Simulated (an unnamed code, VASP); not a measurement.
CsBaPt3: VASP beside the unnamed code

```
Cs Ba Pt
1.0
     6.06781    0.00000    0.00000
    -3.03390    5.25488    0.00000
     0.00000    0.00000   10.25565
Cs Ba Pt
2 2 6
Direct
  0.33333 0.66667 0.75000
  0.66667 0.33333 0.25000
  0.00000 0.00000 0.50000
  0.00000 0.00000 0.00000
  0.18258 0.36516 0.25000
  0.81742 0.18258 0.75000
  0.81742 0.63484 0.75000
  0.18258 0.81742 0.25000
  0.63484 0.81742 0.25000
  0.36516 0.18258 0.75000
```

Alike in both runs: functional PBE; k mesh 3 × 3 × 4; occupations gaussian, width 0.1 eV; no spin polarisation.

The unnamed code relaxed the structure, and its values are those at the end. VASP's run is a single point on that final structure, the one shown.

|  | VASP | unnamed code |
| --- | --- | --- |
| version | VASP 6.6.1 | unnamed code |
| potentials or method | VASP PAW PBE potentials, release 64 (Cs_sv, Ba_sv, Pt) | scalar-relativistic, plane waves, PAW |
| plane-wave cutoff (eV) | 520 | 420 |
| valence electrons in the cell | 98 | 146 |

```csv
,VASP,unnamed code,unnamed code less VASP
gap on the k mesh at the Fermi level (eV),none,none,-
pressure (GPa),0.7,0.1,-0.65
rms of the force components (eV/Å),0.048,0.001,-0.0469
```

A gap of «none» marks a metal or a gap that the smearing closes. VASP's potentials hold 98 valence electrons a cell and the unnamed code's 146, so a difference there can come from the potentials and not from the codes.

The k mesh is coarse, so the values compare programs but aren't converged. Spin-orbit coupling is off throughout.

Time and hardware:

- unnamed code: 7.5 min of wall time on 1 thread of an Arm Neoverse V1, started by `dft run input.yaml --threads 1 --pin off --max-ram 2560MiB --backend cpu --events-out ev --progress --plain --runs-dir out`.

Each run was timed once on a shared host, so it is rough. The unnamed code's time covers its whole relaxation, of 25 steps. The unnamed code was a development build. These times show the scale of the cost.
